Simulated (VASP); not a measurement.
Wanted: the native input for a VASP 6.6.1 run.

* Task: single point
* Functional: PBE
* Potentials or basis: VASP PAW PBE potentials, release 64 (Cu)
* Cutoff: 520 eV
* k mesh: 12 × 12 × 12
* Occupations: gaussian, width 0.1 eV
* Spin: no spin polarisation
* Dipole correction: no
* Further INCAR settings: ALGO = Normal; EDIFF = 1e-06; NBANDS = 12

The structure of Cu lies in POSCAR:

```
Cu
1.0
    2.9975090000      0.0000000000      0.0000000000
    0.0000000000      2.9975090000      0.0000000000
    0.0000000000      0.0000000000      2.9975090000
Cu
1
Direct
    0.5000000000      0.5000000000      0.5000000000
```

One way to write it, as run:

INCAR

```
ALGO     = Normal         # electronic algorithm
EDIFF    = 1E-6           # SCF threshold, eV
ENCUT    = 520            # plane-wave cutoff, eV
GGA      = PE             # functional
GGA_COMPAT= F            
ISIF     = 2              # what is computed and relaxed
ISMEAR   = 0              # smearing method
LASPH    = T              # aspherical terms in the spheres
LCHARG   = F              # write CHGCAR
LREAL    = F              # projectors in reciprocal space
LWAVE    = F              # write WAVECAR
NBANDS   = 12             # bands
NELM     = 120            # most SCF steps
PREC     = Accurate       # precision mode
SIGMA    = 0.1            # smearing width, eV
```

KPOINTS

```
k-points
0
Gamma
  12 12 12
```

Potentials or basis: VASP PAW PBE potentials, release 64 (Cu).

Launch:

```sh
$ cat potpaw_PBE.64/Cu/POTCAR > POTCAR
$ mpirun -np 1 vasp_std > vasp.out
```

Results of the run:

The pressure is -12.4 GPa. The band gap on the k mesh is zero (an odd number of electrons rules out a gap without spin polarisation).

Run time: 15 s on 1 thread of AMD EPYC 7R13 Processor (Zen 3), with other jobs on the host, peak memory 0.12 GiB.
